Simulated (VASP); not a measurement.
Input of a VASP 6.6.1 run:

File INCAR:

```
SYSTEM = Al4C
  PREC = Accurate
  ENCUT = 520
  EDIFF = 1E-6
  ISMEAR = 0
  SIGMA = 0.1
  LREAL = .FALSE.
  LASPH = .TRUE.
  NELM = 120
  ALGO = Normal
  ISIF = 2
  LWAVE = .FALSE.
  LCHARG = .TRUE.
  LDIPOL = .TRUE.
  IDIPOL = 3
  DIPOL = 0.5 0.5 0.341
  GGA = PE
  LELF = .TRUE.
  LVHAR = .TRUE.
  LVACPOTAV = .TRUE.
  NBANDS = 16
  GGA_COMPAT = .FALSE.
  NELMDL = -8
```

The input KPOINTS:

```
Automatic mesh
0
G
  9 7 1
  0 0 0
```

POSCAR

```
Al4C
1.0
    2.8567582919      0.0000000000      0.0000000000
    0.0000000000      4.0400663209      0.0000000000
    0.0000000000      0.0000000000     19.7432786534
Al C
4 1
Direct
    0.5000000000      0.5000000000      0.2026005949
    0.0000000000      0.0000000000      0.2749482111
    0.5000000000      0.5000000000      0.3495466412
    0.0000000000      0.0000000000      0.4175232897
    0.3333333333      0.3000000000      0.4580537347
```

Potentials or basis: VASP PAW PBE potentials, release 64 (Al, C).

Run with:

```console
$ cat potpaw_PBE.64/Al/POTCAR potpaw_PBE.64/C/POTCAR > POTCAR
$ mpirun -np 1 vasp_std > vasp.out
```

Question: Predict the largest force.

Answer: 5.109 eV/Å.

Question: Estimate the band gap on the k mesh.

Answer: Zero (band 8 reaches -0.57 eV, above the bottom of band 9 at -1.69 eV).

Forces in eV/Å, atoms in the order of the input:
```
Al  -0.015 -0.058  0.383
Al  -0.072 -0.232 -0.210
Al  -0.301 -0.139  0.745
Al  -3.168 -3.239 -0.933
C    3.556  3.668  0.015
```

The PBE single point behind this (5 atoms in its input) took 1.8 min of wall time on one MPI rank of Intel Xeon 6975P-C (Granite Rapids). The host was shared with other jobs, which can slow a run.
